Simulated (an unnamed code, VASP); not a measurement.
# One calculation of Zn, two programs

```xyz
2
Lattice="-2.0187 1.6891 1.3556 1.6891 -2.0187 1.3556 3.4205 3.4205 -1.9593" Properties=species:S:1:pos:R:3 pbc="T T T"
Zn    1.5883    4.9231   -0.6038
Zn    0.4320    2.6589    0.3759
```

Alike in both runs: task single point; functional r2SCAN; k mesh 17 × 17 × 8; occupations fermi-dirac, width 0.1 eV; no spin polarisation.

|  | VASP | unnamed code |
| --- | --- | --- |
| version | VASP 6.6.1 | unnamed code |
| potentials or method | VASP PAW PBE potentials, release 64 (Zn) | plane waves (500 eV) with PAW, scalar-relativistic |
| plane-wave cutoff (eV) | 550 | 500 |
| valence electrons in the cell | 24 | 24 |

```tsv
	VASP	unnamed code	unnamed code less VASP
pressure (GPa)	-7.4	-7.7	-0.27
traceless stress, the component that is largest in VASP (GPa)	-0.45	-0.50	-0.050
```

VASP's potentials were made for PBE, not for r2SCAN. The unnamed code's warnings: near symmetry operations not taken.

How long it took:

- unnamed code: 59 s of wall time on 1 thread of an Intel Xeon Platinum 8259CL (Skylake/Cascade Lake), started by `dft run input.yaml --threads 1 --pin off --max-ram 3584MiB --backend cpu --events-out ev --progress --plain --runs-dir out`.

Each time is that of a single run on a host shared with other jobs, which can slow it. A time includes anything else that the run computed. The unnamed code was a development build.
